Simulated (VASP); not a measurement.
A run of VASP 6.6.1:

The input INCAR:

```
SYSTEM = Au
PREC = Accurate ; ENCUT = 400
EDIFF = 1E-6 ; ISMEAR = 1
SIGMA = 0.1 ; LREAL = .FALSE.
LASPH = .TRUE. ; NELM = 120
ALGO = Normal ; ISIF = 2
LWAVE = .FALSE. ; LCHARG = .FALSE.
LDIPOL = .TRUE. ; IDIPOL = 3
DIPOL = 0.5 0.5 0.328 ; GGA = PE
IVDW = 13 ; NBANDS = 24
GGA_COMPAT = .FALSE. ; NELMDL = -8
```

KPOINTS

```
regular mesh
0
G
  15 15 1
  0 0 0
```

POSCAR

```
Au
1.0
    2.8932271192      0.0000000000      0.0000000000
   -1.4466135596      2.5056081842      0.0000000000
    0.0000000000      0.0000000000     28.6434134730
Au
3
Direct
    0.0000000000      0.0000000000      0.2443842808
    0.6666666667      0.3333333333      0.3283733443
    0.3333333333      0.6666666667      0.4119820007
```

Potentials or basis: VASP PAW PBE potentials, release 64 (Au).

Launch:

```bash
$ cat potpaw_PBE.64/Au/POTCAR > POTCAR
$ mpirun -np 1 vasp_std > vasp.out
```

Hardware: 1 thread of Intel(R) Xeon(R) Processor (Emerald Rapids), on a shared host.

Q: Estimate the wall time of this run.

A: It took 120 s on 1 thread of Intel(R) Xeon(R) Processor (Emerald Rapids), on a shared host, peak memory 0.28 GiB. Counts: scf iterations 24, k points 27.
